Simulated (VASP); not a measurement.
# Rb (Im-3m) in VASP: notebook

Runs on Rb. Level: PBEsol. Tasks: relaxation of volume and atoms at fixed shape, single point.

All numbers are computed with VASP 6.6.1; they aren't measurements. Logs are shortened: lines on timing, memory, paths and dates and some standing lists are left out, and cuts for length are marked.

## 1. The cell of the first run

Symmetry: Im-3m, No. 229, cubic system. The conventional cell has a = 5.605 Å, b = 5.605 Å, c = 5.605 Å, α = 90.00°, β = 90.00°, γ = 90.00°.

## 2. Relaxation of volume and atoms at fixed shape, PBEsol

Contents of INCAR:

```
SYSTEM = Rb
PREC = Accurate
ENCUT = 500
EDIFF = 1E-7
ISMEAR = -1
SIGMA = 0.1
LREAL = .False.
LASPH = .True.
NELM = 120
ALGO = Normal
ISIF = 8
LWAVE = .False.
LCHARG = .False.
GGA = PS
IBRION = 2
NSW = 80
EDIFFG = -0.03
GGA_COMPAT = .False.
NELMIN = 4
```

Contents of KPOINTS:

```
regular mesh
0
Gamma
  6 6 6
  0 0 0
```

Contents of POSCAR:

```
Rb
1.0
   -2.8025000000      2.8025000000      2.8025000000
    2.8025000000     -2.8025000000      2.8025000000
    2.8025000000      2.8025000000     -2.8025000000
Rb
1
Direct
    0.0000000000      0.0000000000      0.0000000000
```

Potentials or basis: VASP PAW PBE potentials, release 64 (Rb_sv).

Launch:

```sh
> cat potpaw_PBE.64/Rb_sv/POTCAR > POTCAR
> mpirun -np 1 vasp_std > vasp.out
```

OUTCAR:

```text
SYSTEM = Rb
   PREC = Accurate
   ENCUT = 500
   EDIFF = 1E-7
   ISMEAR = -1
   LREAL = .False.
   LASPH = .True.
   NELM = 120
   ISIF = 8
   GGA = PS
   IBRION = 2
   NSW = 80
   EDIFFG = -0.03
   NELMIN = 4

 ion  position               nearest neighbor table
   1  0.000  0.000  0.000-

  LATTYP: Found a body centered cubic cell.
 ALAT       =     5.6050000000

  Lattice vectors:

 A1 = (  -2.8025000000,   2.8025000000,   2.8025000000)
 A2 = (   2.8025000000,  -2.8025000000,   2.8025000000)
 A3 = (   2.8025000000,   2.8025000000,  -2.8025000000)

Analysis of symmetry for initial positions (statically):
=====================================================================
 Subroutine PRICEL returns:
 Original cell was already a primitive cell.

 Routine SETGRP: Setting up the symmetry group for a
 body centered cubic supercell.

 Subroutine GETGRP returns: Found 48 space group operations
 (whereof 48 operations were pure point group operations)
 out of a pool of 48 trial point group operations.

The static configuration has the point symmetry O_h .

Analysis of symmetry for dynamics (positions and initial velocities):
=====================================================================
 Subroutine PRICEL returns:
 Original cell was already a primitive cell.

 Routine SETGRP: Setting up the symmetry group for a
 body centered cubic supercell.

 Subroutine GETGRP returns: Found 48 space group operations
 (whereof 48 operations were pure point group operations)
 out of a pool of 48 trial point group operations.

The dynamic configuration has the point symmetry O_h .

 Subroutine INISYM returns: Found 48 space group operations
 (whereof 48 operations are pure point group operations),
 and found     1 'primitive' translations

----------------------------------------------------------------------------------------

                                     Primitive cell

  volume of cell :      88.0434

  direct lattice vectors                    reciprocal lattice vectors
    -2.802500000  2.802500000  2.802500000     0.000000000  0.178412132  0.178412132
     2.802500000 -2.802500000  2.802500000     0.178412132  0.000000000  0.178412132
     2.802500000  2.802500000 -2.802500000     0.178412132  0.178412132  0.000000000

  length of vectors
     4.854072388  4.854072388  4.854072388     0.252312857  0.252312857  0.252312857

  position of ions in fractional coordinates (direct lattice)
     0.000000000  0.000000000  0.000000000

  ion indices of the primitive-cell ions
   primitive index   ion index
                 1           1

----------------------------------------------------------------------------------------

 KPOINTS: regular mesh

Automatic generation of k-mesh.
 Grid dimensions read from file:
 generate k-points for:    6    6    6

 Generating k-lattice:

  Cartesian coordinates                     Fractional coordinates (reciprocal lattice)
     0.000000000  0.029735355  0.029735355     0.166666667  0.000000000  0.000000000
     0.029735355  0.000000000  0.029735355     0.000000000  0.166666667  0.000000000
     0.029735355  0.029735355  0.000000000     0.000000000  0.000000000  0.166666667

  Length of vectors
     0.042052143  0.042052143  0.042052143

  Shift w.r.t. Gamma in fractional coordinates (k-lattice)
     0.000000000  0.000000000  0.000000000

 Subroutine IBZKPT returns following result:
 ===========================================

 Found     16 irreducible k-points:

 Following reciprocal coordinates:
            Coordinates               Weight
  0.000000  0.000000  0.000000      1.000000
  0.166667  0.000000  0.000000     12.000000
  0.333333  0.000000  0.000000     12.000000
  0.500000  0.000000  0.000000      6.000000
  0.166667  0.166667  0.000000     24.000000
  0.333333  0.166667 -0.000000     48.000000
[... 8 lines left out ...]
  0.500000  0.500000  0.333333     12.000000
  0.500000  0.500000  0.500000      1.000000
   k-points           NKPTS =     16   k-points in BZ     NKDIM =     16   number of bands    NBANDS=      8
   number of dos      NEDOS =    301   number of ions     NIONS =      1
   total plane-waves  NPLWV =  46656
   dimension x,y,z NGX =    36 NGY =   36 NGZ =   36
   dimension x,y,z NGXF=    72 NGYF=   72 NGZF=   72
   ions per type =               1
   NGX,Y,Z   is equivalent  to a cutoff of  12.33, 12.33, 12.33 a.u.
   NGXF,Y,Z  is equivalent  to a cutoff of  24.66, 24.66, 24.66 a.u.
 SYSTEM =  Rb
   PREC   = accura    normal or accurate (medium, high low for compatibility)
   ISTART =      0    job   : 0-new  1-cont  2-samecut
   ICHARG =      2    charge: 1-file 2-atom 10-const
   ISPIN  =      1    spin polarized calculation?
   LNONCOLLINEAR =      F non collinear calculations
   LSORBIT =      F    spin-orbit coupling
   LASPH  =      T    aspherical Exc in radial PAW
   ENCUT  =  500.0 eV  36.75 Ry    6.06 a.u.   8.85  8.85  8.85*2*pi/ulx,y,z
   NELM   =    120;   NELMIN=  4; NELMDL= -5     # of ELM steps
   EDIFF  = 0.1E-06   stopping-criterion for ELM
   LREAL  =      F    real-space projection
   EDIFFG = -.3E-01   stopping-criterion for IOM
   NSW    =     80    number of steps for IOM
   IBRION =      2    ionic relax: 0-MD 1-quasi-New 2-CG
   NFREE  =      1    steps in history (QN), initial steepest desc. (CG)
   ISIF   =      8    stress and relaxation
   ISYM   =      2    0-nonsym 1-usesym 2-fastsym
   POTIM  = 0.5000    time-step for ionic-motion
   TEBEG  =    0.0;   TEEND  =   0.0 temperature during run
   PSTRESS=    0.0 pullay stress
   NELECT =       9.0000    total number of electrons
   NUPDOWN=      -1.0000    fix difference up-down
   EMIN   =  10.00;   EMAX   =-10.00  energy-range for DOS
   EFERMI =   0.00;   METHOD = LEGACY
   ISMEAR =    -1;   SIGMA  =   0.10  broadening in eV -4-tet -1-fermi 0-gaus
   EFERMI_NEDOS =   21; number of points for ismear=-14 and -15
   IALGO  =     38    algorithm
   IMIX   =      4    mixing-type and parameters
     AMIX     =   0.40;   BMIX     =  1.00
     AMIX_MAG =   1.60;   BMIX_MAG =  1.00
  volume/ion in A,a.u.               =      88.04       594.15
  Fermi-wavevector in a.u.,A,eV,Ry     =   0.765462  1.446513  7.972081  0.585931
  Thomas-Fermi vector in A             =   1.865587
   LORBIT       =      0    0 simple, 1 ext, 2 COOP (PROOUT), +10 PAW based schemes
   GGA     = PS    functional components
   LHFCALC =     F    Hartree Fock is set to
   AEXX    =    0.0000 exact exchange contribution
   IVDW    =     0    specifies the selected vdW correction
   LEPSILON=     F    determine dielectric tensor
   LRPA    =     F    only Hartree local field effects (RPA)
 conjugate gradient relaxation of ions
 non-spin polarized calculation
  energy-cutoff  :      500.00
  volume of cell :       88.04
 maximum number of plane-waves:      2254
   NGX = 17   NGY = 17   NGZ = 17

 number of electron       9.0000000 magnetization

 Free energy of the ion-electron system (eV)
  ---------------------------------------------------
  ext. energy  EPLUGINS =         0.00000000
  ---------------------------------------------------
  free energy    TOTEN  =        -1.03277417 eV

  energy without entropy =       -0.99450866  energy(sigma->0) =       -1.01364141

 E-fermi :   0.0191     XC(G=0):  -5.6032

 val. band max:       -0.1853484909   @ k =   0.1667   0.1667   0.1667
 cond. band min:       0.0443124756   @ k =   0.3333   0.1667  -0.0000
 fundamental gap:      0.2296609665
 Fermi energy:         0.0191472289

 k-point     1 :       0.0000    0.0000    0.0000
  band No.  band energies     occupation
      1     -28.8179      2.00000
      2     -12.8615      2.00000
      3     -12.8615      2.00000
      4     -12.8615      2.00000
      5      -1.9999      2.00000
      6       3.7305      0.00000
      7       3.7305      0.00000
      8       3.7305      0.00000

 k-point     2 :       0.1667    0.0000    0.0000
  band No.  band energies     occupation
      1     -28.8167      2.00000
      2     -12.8892      2.00000
      3     -12.8706      2.00000
      4     -12.8615      2.00000
      5      -1.6666      2.00000
      6       3.1343      0.00000
      7       3.3407      0.00000
      8       4.0429      0.00000

 k-point     3 :       0.3333    0.0000    0.0000
  band No.  band energies     occupation
      1     -28.8142      2.00000
      2     -12.9433      2.00000
      3     -12.8886      2.00000
      4     -12.8616      2.00000
      5      -0.7578      1.99916
      6       1.8669      0.00000
      7       2.8134      0.00000
      8       4.5579      0.00000

 k-point     4 :       0.5000    0.0000    0.0000
  band No.  band energies     occupation
      1     -28.8129      2.00000
      2     -12.9697      2.00000
      3     -12.8975      2.00000
      4     -12.8616      2.00000
      5       0.2489      0.18267
      6       0.8233      0.00064
      7       2.6108      0.00000
      8       4.3509      0.00000

 k-point     5 :       0.1667    0.1667    0.0000
  band No.  band energies     occupation
      1     -28.8148      2.00000
      2     -12.9259      2.00000
      3     -12.8819      2.00000
      4     -12.8678      2.00000
      5      -1.0407      1.99995
      6       2.3914      0.00000
      7       2.7288      0.00000
      8       4.2970      0.00000
[... 89 lines left out ...]
 k-point    14 :      -0.3333    0.3333    0.3333
  band No.  band energies     occupation
      1     -28.8110      2.00000
      2     -12.9328      2.00000
      3     -12.9186      2.00000
      4     -12.9186      2.00000
      5       0.2899      0.12501
      6       1.7545      0.00000
      7       3.1173      0.00000
      8       3.1173      0.00000

 k-point    15 :       0.5000    0.5000    0.3333
  band No.  band energies     occupation
      1     -28.8100      2.00000
      2     -12.9466      2.00000
      3     -12.9286      2.00000
      4     -12.9199      2.00000
      5       1.1005      0.00004
      6       1.2245      0.00001
      7       2.6467      0.00000
      8       3.1538      0.00000

 k-point    16 :       0.5000    0.5000    0.5000
  band No.  band energies     occupation
      1     -28.8090      2.00000
      2     -12.9388      2.00000
      3     -12.9388      2.00000
      4     -12.9388      2.00000
      5       1.2628      0.00001
      6       1.2628      0.00001
      7       3.3464      0.00000
      8       3.3464      0.00000

------------------------ aborting loop because EDIFF is reached ----------------------------------------

  FORCE on cell =-STRESS in cart. coord.  units (eV):
  Direction    XX          YY          ZZ          XY          YZ          ZX
  --------------------------------------------------------------------------------------
  -------------------------------------------------------------------------------------
  Total       -0.0196635     -0.0196635     -0.0196635     -0.0000000     -0.0000000      0.0000000
  in kB       -0.3578277     -0.3578277     -0.3578277     -0.0000000     -0.0000000      0.0000000
  external PRESSURE =      -0.3578277 kB  Pullay stress =       0.0000000 kB

 VOLUME and BASIS-vectors are now :
 -----------------------------------------------------------------------------
  energy-cutoff  :      500.00
  volume of cell :       88.04
      direct lattice vectors                 reciprocal lattice vectors
    -2.802500000  2.802500000  2.802500000     0.000000000  0.178412132  0.178412132
     2.802500000 -2.802500000  2.802500000     0.178412132  0.000000000  0.178412132
     2.802500000  2.802500000 -2.802500000     0.178412132  0.178412132  0.000000000

 POSITION                                       TOTAL-FORCE (eV/Angst)
 -----------------------------------------------------------------------------------
      0.00000      0.00000      0.00000         0.000000     -0.000000      0.000000
 -----------------------------------------------------------------------------------
    total drift:                               -0.000000      0.000000      0.000000

  FREE ENERGIE OF THE ION-ELECTRON SYSTEM (eV)
  ---------------------------------------------------
  free  energy   TOTEN  =        -1.0327741653 eV

  energy  without entropy=       -0.9945086577  energy(sigma->0) =       -1.01364141

 reached required accuracy - stopping structural energy minimisation
```

It took 8.2 s on 1 thread of Intel Xeon 8481C, shared host; peak memory 0.19 GiB.

What came out:

```
Free energy             : -1.0328 eV
Pressure after relaxing : 0.0 GPa
Band gap on the k mesh  : zero (an odd number of electrons rules out a gap without spin polarisation)
```

Final structure:
```
CELL_PARAMETERS angstrom
-2.80250 2.80250 2.80250
2.80250 -2.80250 2.80250
2.80250 2.80250 -2.80250
ATOMIC_POSITIONS crystal
Rb 0.00000 0.00000 0.00000
```

Levels at points of the mesh, in eV from the Fermi level:
```csv
k point,band 2,band 3,band 4,band 5,band 6,band 7
"(0.00, 0.00, 0.00)",-12.88,-12.88,-12.88,-2.02,3.71,3.71
"(0.50, 0.00, 0.00)",-12.99,-12.92,-12.88,0.23,0.80,2.59
"(0.50, 0.50, 0.50)",-12.96,-12.96,-12.96,1.24,1.24,3.33
```

Caveat: the PAW data sets were made with another functional, which shifts forces and pressure a little.

## 3. Single point, PBEsol

Contents of INCAR:

```
SYSTEM = Rb
ALGO     = Normal         ! electronic algorithm
EDIFF    = 1E-6           ! SCF threshold, eV
ENCUT    = 500            ! plane-wave cutoff, eV
GGA      = PS             ! functional
GGA_COMPAT= .False.      
ISIF     = 2              ! what is computed and relaxed
ISMEAR   = -1             ! smearing method
LASPH    = .True.         ! aspherical terms in the spheres
LCHARG   = .True.         ! write CHGCAR
LELF     = .True.         ! ELF
LREAL    = .False.        ! projectors in reciprocal space
LVHAR    = .True.       
LWAVE    = .False.        ! write WAVECAR
NBANDS   = 10             ! bands
NELM     = 120            ! most SCF steps
PREC     = Accurate       ! precision mode
SIGMA    = 0.1            ! smearing width, eV
```

Contents of KPOINTS:

```
k-points
0
Gamma
  6 6 6
  0 0 0
```

POSCAR is that of step 2.

Potentials or basis: VASP PAW PBE potentials, release 64 (Rb_sv).

Launch:

```sh
> cat potpaw_PBE.64/Rb_sv/POTCAR > POTCAR
> mpirun -np 1 vasp_std > vasp.out
```

OUTCAR:

```text
SYSTEM = Rb
   EDIFF = 1E-6
   ENCUT = 500
   GGA = PS
   ISIF = 2
   ISMEAR = -1
   LASPH = .True.
   LREAL = .False.
   NELM = 120
   PREC = Accurate

 ion  position               nearest neighbor table
   1  0.000  0.000  0.000-

  LATTYP: Found a body centered cubic cell.
 ALAT       =     5.6050000000

  Lattice vectors:

 A1 = (  -2.8025000000,   2.8025000000,   2.8025000000)
 A2 = (   2.8025000000,  -2.8025000000,   2.8025000000)
[... 375 lines left out ...]
      8       3.3463      0.00000
      9       3.3463      0.00000
     10       4.9974      0.00000

------------------------ aborting loop because EDIFF is reached ----------------------------------------

  FORCE on cell =-STRESS in cart. coord.  units (eV):
  Direction    XX          YY          ZZ          XY          YZ          ZX
  --------------------------------------------------------------------------------------
  -------------------------------------------------------------------------------------
  Total       -0.0192724     -0.0192724     -0.0192724     -0.0000000      0.0000000     -0.0000000
  in kB       -0.3507104     -0.3507104     -0.3507104     -0.0000000      0.0000000     -0.0000000
  external PRESSURE =      -0.3507104 kB  Pullay stress =       0.0000000 kB

 VOLUME and BASIS-vectors are now :
 -----------------------------------------------------------------------------
  energy-cutoff  :      500.00
  volume of cell :       88.04
      direct lattice vectors                 reciprocal lattice vectors
    -2.802500000  2.802500000  2.802500000     0.000000000  0.178412132  0.178412132
     2.802500000 -2.802500000  2.802500000     0.178412132  0.000000000  0.178412132
     2.802500000  2.802500000 -2.802500000     0.178412132  0.178412132  0.000000000

 POSITION                                       TOTAL-FORCE (eV/Angst)
 -----------------------------------------------------------------------------------
      0.00000      0.00000      0.00000         0.000000      0.000000      0.000000
 -----------------------------------------------------------------------------------
    total drift:                               -0.000000      0.000000      0.000000

  FREE ENERGIE OF THE ION-ELECTRON SYSTEM (eV)
  ---------------------------------------------------
  free  energy   TOTEN  =        -1.0327741268 eV

  energy  without entropy=       -0.9945086372  energy(sigma->0) =       -1.01364138
```

stdout:

```text
POSCAR found type information on POSCAR Rb
 POSCAR found :  1 types and       1 ions
 scaLAPACK will be used
 -----------------------------------------------------------------------------
|                                                                             |
|                                                                             |
|     You enforced a specific xc type in the INCAR file but a different       |
|     I HOPE YOU KNOW WHAT YOU ARE DOING!                                     |
|                                                                             |
 -----------------------------------------------------------------------------

 LDA part: xc-table for (Slater+PW92), standard interpolation
 POSCAR, INCAR and KPOINTS ok, starting setup
 FFT: planning ... GRIDC
 FFT: planning ... GRID_SOFT
 FFT: planning ... GRID
 WAVECAR not read
 entering main loop
```

Run time: 12 s. Hardware: 1 thread of Intel Xeon 8481C, shared host; peak memory 0.2 GiB.

What came out:

* Free energy: -1.0328 eV
* Pressure: 0.0 GPa
* Band gap on the k mesh: zero (an odd number of electrons rules out a gap without spin polarisation)

Levels at points of the mesh, in eV from the Fermi level:
```
           k point  band 1  band 2  band 3  band 4  band 5  band 6  band 7  band 8  band 9
(0.00, 0.00, 0.00)  -28.84  -12.88  -12.88  -12.88   -2.02    3.71    3.71    3.71    4.68
(0.50, 0.00, 0.00)  -28.83  -12.99  -12.92  -12.88    0.23    0.80    2.59    4.33    5.26
(0.50, 0.50, 0.50)  -28.83  -12.96  -12.96  -12.96    1.24    1.24    3.33    3.33    3.33
```

Caveat: the PAW data sets were made with another functional, which shifts forces and pressure a little.

The gap in the log of VASP goes by the Fermi energy; the results here count the filled bands.